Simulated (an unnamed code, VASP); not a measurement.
# Zn24O23: VASP beside the unnamed code

```
Zn O
1.0
    -3.27939    5.68007    5.29323
    -3.27939   -5.68007    5.29323
     6.55878    0.00000    5.29323
Zn O
24 23
Direct
  0.34557 0.67890 0.51223
  0.66706 0.50111 0.33484
  0.99851 0.83269 0.66576
  0.16778 0.50151 0.83373
  0.49936 0.83243 0.16517
  0.16817 0.00040 0.33444
  0.49909 0.33184 0.66602
  0.83134 0.66718 0.99972
  0.83305 0.16467 0.50051
  0.33385 0.16638 0.99801
  0.66788 0.00121 0.83454
  0.00018 0.33352 0.16685
  0.33445 0.50300 0.16729
  0.66560 0.33649 0.99838
  0.00063 0.66778 0.33633
  0.16966 0.33396 0.50111
  0.49627 0.67880 0.81329
  0.16647 0.83353 0.99948
  0.50019 0.16615 0.33314
  0.83281 0.49981 0.66686
  0.83171 0.99893 0.16983
  0.34547 0.97995 0.66293
  0.64662 0.82960 0.51214
  0.00316 0.16504 0.83226
  0.78986 0.63121 0.46226
  0.13113 0.95780 0.78926
  0.29788 0.62893 0.95653
  0.62447 0.95592 0.29780
  0.29559 0.12320 0.46455
  0.62259 0.46446 0.79114
  0.95949 0.79261 0.12698
  0.96032 0.29282 0.62594
  0.45928 0.29365 0.12615
  0.79394 0.12727 0.96061
  0.12674 0.46008 0.29341
  0.45873 0.62874 0.29867
  0.79241 0.46030 0.12712
  0.13200 0.79206 0.46207
  0.29541 0.46533 0.62539
  0.62321 0.79211 0.95578
  0.29269 0.96038 0.12628
  0.62705 0.29294 0.45936
  0.95961 0.62603 0.79372
  0.96045 0.12574 0.29364
  0.45878 0.12245 0.78988
  0.78912 0.95654 0.62545
  0.12697 0.29379 0.95908
```

Change from the starting cell: O vacancy (site b), charge +0, atoms relaxed at the host's cell.

Alike in both runs: functional PBE; k mesh 3 × 3 × 3; occupations gaussian, width 0.01 eV; no spin polarisation.

The unnamed code relaxed the structure, and its values are those at the end. VASP's run is a single point on that final structure, the one shown.

|  | VASP | unnamed code |
| --- | --- | --- |
| version | VASP 6.6.1 | unnamed code |
| potentials or method | VASP PAW PBE potentials, release 64 (Zn, O) | scalar-relativistic, plane waves, PAW |
| plane-wave cutoff (eV) | 520 | 420 |
| valence electrons in the cell | 426 | 426 |

The unnamed code gave:

* gap on the k mesh at the Fermi level (eV): 1.47
* least direct gap on the mesh (eV): 1.73
* rms of the force components (eV/Å): 0.001

What did VASP give for the same quantities?

gap on the k mesh at the Fermi level (eV): 1.47; least direct gap on the mesh (eV): 1.73; rms of the force components (eV/Å): 0.010.

Cost of the runs:

|  | VASP | unnamed code |
| --- | --- | --- |
| wall time | not given | 5.5 min |
| run on | 1 MPI rank | 4 threads |
| processor | AMD EPYC 7R13 (Zen 3) | Arm Neoverse V1 |
| GPUs | 1 NVIDIA H100 GPU | none |
| launch command | `mpirun -np 1 vasp_std > vasp.out` | `dft run input.yaml --threads 4 --pin off --max-ram 10240MiB --backend cpu --events-out ev --progress --plain --runs-dir out` |

Each time is that of a single run on a shared host, so it is rough. The unnamed code's time covers its whole relaxation, of 5 steps. The unnamed code was a development build. These times show the scale of the cost.
